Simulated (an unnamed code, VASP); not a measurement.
# Ga2S in VASP and in the unnamed code

Contents of INCAR:

```
SYSTEM = Ga2S
PREC = Accurate
ENCUT = 600
EDIFF = 1E-6
ISMEAR = 0
SIGMA = 0.1
LREAL = .FALSE.
LASPH = .TRUE.
NELM = 80
ALGO = Normal
ISIF = 3
LWAVE = .FALSE.
LCHARG = .FALSE.
GGA = PE
IBRION = 2
NSW = 90
EDIFFG = -0.04
```

The input KPOINTS:

```
regular mesh
0
G
  6 6 6
  0 0 0
```

POSCAR

```
Ga2S
1.0
    4.9038187403      0.0000000000      0.0000000000
   -2.4519093701      4.2468316046      0.0000000000
    0.0000000000      0.0000000000      2.6955801600
Ga S
2 1
Direct
    0.3333333333      0.6666666667      0.5000000000
    0.6666666667      0.3333333333      0.5000000000
    0.0000000000      0.0000000000      0.5000000000
```

Input for the unnamed code:

```yaml
crystal:
  lattice:
    - [4.9038187403, 0.0, 0.0]
    - [-2.4519093701, 4.2468316046, 0.0]
    - [0.0, 0.0, 2.69558016]
  atoms:
    - { symbol: Ga, position: [0.3333333333, 0.6666666667, 0.5] }
    - { symbol: Ga, position: [0.6666666667, 0.3333333333, 0.5] }
    - { symbol: S, position: [0.0, 0.0, 0.5] }
basis:
  ecutwfc: 420
kpoints:
  mp_grid: { grid: [6, 6, 6] }
hamiltonian:
  xc: pbe
scf:
  occupations: { method: gaussian, width: 0.1 }
  lower_state_search: "off"
output:
  forces: true
  stress: true
  eigenvalues: true
relax:
  adjacent_minimum: "off"
  f_tol: 0.04
  max_steps: 70
  cell: { stress_tol: 0.4 }
```

Alike in both runs: task relaxation of cell and atoms; functional PBE; k mesh 6 × 6 × 6; occupations gaussian, width 0.1 eV; no spin polarisation.

```csv
,VASP,unnamed code
version,VASP 6.6.1,unnamed code
potentials or method,"VASP PAW PBE potentials, release 64 (Ga_d, S)","scalar-relativistic, plane waves, PAW"
plane-wave cutoff (eV),600,420
valence electrons in the cell,32,32
```

|  | VASP | unnamed code | unnamed code less VASP |
| --- | --- | --- | --- |
| gap on the k mesh at the Fermi level, each at its own relaxed structure (eV) | none | none | - |
| relaxed volume (Å³/atom) | 19.01 | 18.98 | -0.031 |
| relaxed length of the cell vector where the two differ most in proportion (Å) | 2.712 | 2.708 | -0.0042 |

A gap of «none» marks a metal or a gap that the smearing closes.

The k mesh is coarse, so the values compare programs but aren't converged.

Time and hardware:

- unnamed code: 4.7 s of wall time on 1 thread of an Intel Xeon Platinum 8488C (Sapphire Rapids), started by `dft run input.yaml --threads 1 --pin off --max-ram 2048MiB --backend cpu --events-out ev --progress --plain --runs-dir out`.

Each time is that of a single run on a host shared with other jobs, which can slow it. The unnamed code's time covers its whole relaxation, of 3 steps. The unnamed code was a development build.
